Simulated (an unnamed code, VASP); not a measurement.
**SnGeH: VASP beside the unnamed code**

INCAR

```
SYSTEM = SnGeH
  ALGO = Normal
  DIPOL = 0.5 0.5 0.311
  EDIFF = 1E-6
  ENCUT = 410
  GGA = PE
  GGA_COMPAT = .False.
  IDIPOL = 3
  ISIF = 2
  ISMEAR = 0
  ISPIN = 2
  IVDW = 12
  LASPH = .True.
  LCHARG = .False.
  LDIPOL = .True.
  LORBIT = 11
  LREAL = .False.
  LWAVE = .False.
  MAGMOM = 0 0 1
  NBANDS = 26
  NELM = 200
  NELMDL = -8
  PREC = Accurate
  SIGMA = 0.05
```

KPOINTS

```
k-points
0
Gamma
  6 6 1
  0 0 0
```

POSCAR

```
SnGeH
1.0
    4.3384064002      0.0000000000      0.0000000000
   -2.1692032001      3.7571701546      0.0000000000
    0.0000000000      0.0000000000     18.1770937328
Ge Sn H
1 1 1
Direct
    0.3333333333      0.6666666667      0.2628084447
    0.6666666667      0.3333333333      0.2200571807
    0.5555555556      1.3333333333      0.4498570483
```

Input for the unnamed code:

```yaml
crystal:
  lattice:
    - [4.3384064002, 0.0, 0.0]
    - [-2.1692032001, 3.7571701546, 0.0]
    - [0.0, 0.0, 18.1770937328]
  atoms:
    - { symbol: Ge, position: [0.3333333333, 0.6666666667, 0.2628084447] }
    - { symbol: Sn, position: [0.6666666667, 0.3333333333, 0.2200571807] }
    - { symbol: H, position: [0.5555555556, 1.3333333333, 0.4498570483], spin: 1.0 }
basis:
  ecutwfc: 420
kpoints:
  mp_grid: { grid: [6, 6, 1] }
hamiltonian:
  xc: pbe
  pseudopotentials: { kind: paw, paw: { folder: soft_1 } }
  dispersion: d3bj
scf:
  occupations: { method: gaussian, width: 0.05 }
output:
  forces: true
  eigenvalues: true
  populations: true
  write_density: true
  write_potential: true
  elf: true
  volumetric_format: npy
magnetization:
  spin_polarized: true
efield:
  axis: 3
  dipole_correction: true
  ramp_width: 0.04
```

Alike in both runs: task single point; functional PBE; dispersion D3(BJ); k mesh 6 × 6 × 1; occupations gaussian, width 0.05 eV; collinear spin.

|  | VASP | unnamed code |
| --- | --- | --- |
| version | VASP 6.6.1 | unnamed code |
| potentials or method | VASP PAW PBE potentials, release 64 (Ge_d, Sn_d, H) | scalar-relativistic, plane waves, PAW |
| plane-wave cutoff (eV) | 410 | 420 |
| valence electrons in the cell | 29 | 29 |

VASP gave:

| Quantity | Value |
| --- | --- |
| gap on the k mesh at the Fermi level (eV) | 0.18 |
| least direct gap on the mesh (eV) | 0.18 |
| rms of the force components (eV/Å) | 0.015 |
| net moment per atom (μB) | 0.33 |
| size of the moment on the site where the two differ most (μB) | 0.38 |

Q: Estimate the unnamed code's values.

A: gap on the k mesh at the Fermi level (eV): 0.18; least direct gap on the mesh (eV): 0.18; rms of the force components (eV/Å): 0.015; net moment per atom (μB): 0.33; size of the moment on the site where the two differ most (μB): 0.95.

Site moments also hang on the region over which each program counts them. Atom by atom the forces differ by 0.001 eV/Å (rms over components). The unnamed code's warnings: stability check not made, xc potential rough in thin density.

Time and hardware:

|  | VASP | unnamed code |
| --- | --- | --- |
| wall time | not given | 44 s |
| run on | 1 core | 1 thread |
| processor | AMD EPYC 9755 | Arm Neoverse V1 |
| launch command | `mpirun -np 1 vasp_std > vasp.out` | `dft run input.yaml --threads 1 --pin off --max-ram 3072MiB --backend cpu --events-out ev --progress --plain --runs-dir out` |

Each time is that of a single run on a host shared with other jobs, which can slow it. A time includes anything else that the run computed. The unnamed code was a development build.
